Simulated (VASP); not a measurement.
Input of a VASP 6.6.1 run:

File INCAR:

```
  PREC = Accurate
  ENCUT = 500
  EDIFF = 1E-6
  ISMEAR = 0
  SIGMA = 0.0739
  LREAL = False
  LASPH = True
  NELM = 120
  ALGO = Normal
  ISIF = 2
  LWAVE = False
  LCHARG = True
  GGA = B5
  ALDAX = 1.0
  AGGAX = 1.0
  AGGAC = 1.0
  ALDAC = 0.0
  LELF = True
  LVHAR = True
  NBANDS = 32
  GGA_COMPAT = False
```

Contents of KPOINTS:

```
regular mesh
0
Gamma
  5 5 3
```

POSCAR

```
TlAg2S2
1.0
    0.0340060000      4.0559610000      0.1092370000
    3.7792760000      0.0340060000     -0.0320980000
    1.9634880000      1.8515170000     -6.7948810000
Tl Ag S
1 2 2
Direct
    0.0302380000      0.0107270000      0.9753270000
    0.7435830000      0.2947120000      0.4652160000
    0.2354280000      0.6451260000      0.4950460000
    0.2869030000      0.3517060000      0.2937360000
    0.6605100000      0.5692160000      0.7243570000
```

Potentials or basis: VASP PAW PBE potentials, release 64 (Tl_d, Ag, S).

Launch:

```bash
$ cat potpaw_PBE.64/Tl_d/POTCAR potpaw_PBE.64/Ag/POTCAR potpaw_PBE.64/S/POTCAR > POTCAR
$ mpirun -np 1 vasp_std > vasp.out
```

Predict the largest force.

7.875 eV/Å.

What does it give for the pressure?

26.5 GPa.

What does it give for the band gap on the k mesh?

Zero (an odd number of electrons rules out a gap without spin polarisation).

Stress tensor (GPa, compression positive):
```
 27.46  -0.72 -12.60
 -0.72  28.36   2.30
-12.60   2.30  23.63
```

Caveat: the cell stands under pressure; the PAW data sets were made with another functional, which shifts forces and pressure a little; spin-orbit coupling is left out, which moves the levels of the heavy elements.

Cost: the BLYP single point behind this (5 atoms in its input) took 2.6 min on one MPI rank of AMD EPYC (Zen 3). The host was shared with other jobs, which can slow a run.
